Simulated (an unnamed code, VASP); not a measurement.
# InAs: VASP beside the unnamed code

```xyz
2
Lattice="0.0000 2.8773 2.8773 2.8773 0.0000 2.8773 2.8773 2.8773 0.0000" Properties=species:S:1:pos:R:3 pbc="T T T"
In    2.8716    2.8785    2.9236
As   -0.0080    0.0323    0.0428
```

Change from the starting cell: atoms moved at random, drawn with an rms of 0.05 Å.

Alike in both runs: task single point; functional PBE; k mesh 8 × 8 × 8; occupations fermi-dirac, width 0.05 eV; no spin polarisation.

|  | VASP | unnamed code |
| --- | --- | --- |
| version | VASP 6.6.1 | unnamed code |
| potentials or method | VASP PAW PBE potentials, release 64 (In_d, As), cutoff 520 eV | all-electron LAPW, scalar-relativistic |

|  | VASP | unnamed code | unnamed code less VASP |
| --- | --- | --- | --- |
| gap on the k mesh at the Fermi level (eV) | none | none | - |
| pressure (GPa) | 0.0 | 0.0 | -0.03 |
| traceless stress, the component that is largest in VASP (GPa) | 0.06 | 0.06 | 0.000 |
| rms of the force components (eV/Å) | 0.039 | 0.038 | -0.0006 |

Atom by atom the forces differ by 0.001 eV/Å (rms over components). A gap of «none» marks a metal or a gap that the smearing closes. The unnamed code ran all-electron here, and VASP with PAW potentials.

How long it took:

- unnamed code: 64 s of wall time on 1 thread of an Intel Xeon 6975P-C (Granite Rapids), started by `dft run input.yaml --threads 1 --pin off --max-ram 3072MiB --backend cpu --events-out ev --progress --plain --runs-dir out`.

Each time is that of a single run on a shared host, so it is rough. A time includes anything else that the run computed. The unnamed code was a development build. These times show the scale of the cost.
